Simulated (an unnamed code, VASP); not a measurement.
**BaZrO3: VASP beside the unnamed code**

```
Ba Zr O
1.0
     4.18150    0.00000    0.00000
     0.00000    4.18150    0.00000
     0.00000    0.00000    4.18150
Ba Zr O
1 1 3
Direct
  0.50000 0.45561 0.45561
  0.00000 0.00000 0.00000
  0.50000 0.00000 0.00000
  0.00000 0.50000 0.00000
  0.00000 0.00000 0.50000
```

Change from the starting cell: all Ba atoms moved +0.263 Å, as atom 1 towards its neighbour atom 3 (O) at 2.957 Å.

Alike in both runs: task single point; functional r2SCAN; k mesh 6 × 6 × 6; occupations gaussian, width 0.05 eV; no spin polarisation.

|  | VASP | unnamed code |
| --- | --- | --- |
| version | VASP 6.6.1 | unnamed code |
| potentials or method | VASP PAW PBE potentials, release 64 (Ba_sv, Zr_sv, O_h) | scalar-relativistic, plane waves, PAW |
| plane-wave cutoff (eV) | 1480 | 500 |
| valence electrons in the cell | 40 | 40 |

```tsv
	VASP	unnamed code	unnamed code less VASP
gap on the k mesh at the Fermi level (eV)	3.67	3.70	+0.032
least direct gap on the mesh (eV)	3.89	3.91	+0.015
pressure (GPa)	5.3	4.2	-1.06
traceless stress, the component that is largest in VASP (GPa)	1.50	1.40	-0.106
rms of the force components (eV/Å)	0.439	0.413	-0.0265
```

VASP's potentials were made for PBE, not for r2SCAN. Atom by atom the forces differ by 0.039 eV/Å (rms over components). With one functional, cell and mesh, what is left measures potentials, basis and numerics.

Spin-orbit coupling is off throughout.

How long it took:

|  | VASP | unnamed code |
| --- | --- | --- |
| wall time | not given | 12 s |
| run on | 1 core | 1 thread |
| processor | Intel Xeon 6975P-C (Granite Rapids) | virtual AMD Turin (Zen 5) |
| launch command | `mpirun -np 1 vasp_std > vasp.out` | `dft run input.yaml --threads 1 --pin off --max-ram 2560MiB --backend cpu --events-out ev --progress --plain --runs-dir out` |

Each time is that of a single run on a shared host, so it is rough. A time includes anything else that the run computed. The unnamed code was a development build. These times show the scale of the cost.
